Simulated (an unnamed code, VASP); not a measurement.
## HfPbO3: VASP beside the unnamed code

```
Hf Pb O
1.0
     4.13233    0.00000    0.00000
     0.00000    4.13233    0.00000
     0.00000    0.00000    4.13233
Hf Pb O
1 1 3
Direct
  0.50000 0.50000 0.50000
  0.00000 0.00000 0.00000
  0.00000 0.50000 0.50000
  0.50000 0.00000 0.50000
  0.50000 0.50000 0.00000
```

Alike in both runs: functional r2SCAN; k mesh 6 × 6 × 6; occupations gaussian, width 0.02 eV; no spin polarisation.

The unnamed code relaxed the structure, and its values are those at the end. VASP's run is a single point on that final structure, the one shown.

|  | VASP | unnamed code |
| --- | --- | --- |
| version | VASP 6.6.1 | unnamed code |
| potentials or method | VASP PAW PBE potentials, release 64 (Hf_pv, Pb_d, O) | scalar-relativistic, plane waves, PAW |
| plane-wave cutoff (eV) | 660 | 500 |
| valence electrons in the cell | 42 | 58 |

VASP gave:

| Property | Result |
| --- | --- |
| gap on the k mesh at the Fermi level (eV) | 2.93 |
| least direct gap on the mesh (eV) | 2.94 |
| pressure (GPa) | -2.0 |

**Question.** Estimate the unnamed code's values.

**Answer.** gap on the k mesh at the Fermi level (eV): 2.91; least direct gap on the mesh (eV): 2.91; pressure (GPa): 0.0.

VASP's potentials were made for PBE, not for r2SCAN. VASP's potentials hold 42 valence electrons a cell and the unnamed code's 58, so a difference there can come from the potentials and not from the codes.

Neither program's run includes spin-orbit coupling.

Time and hardware:

- unnamed code: 19 s of wall time on 2 threads of an Arm Neoverse V1, started by `dft run input.yaml --threads 2 --pin off --max-ram 5120MiB --backend cpu --events-out ev --progress --plain --runs-dir out`.

Each time is that of a single run on a shared host, so it is rough. The unnamed code's time covers its whole relaxation, of 4 steps. The unnamed code was a development build. These times show the scale of the cost.
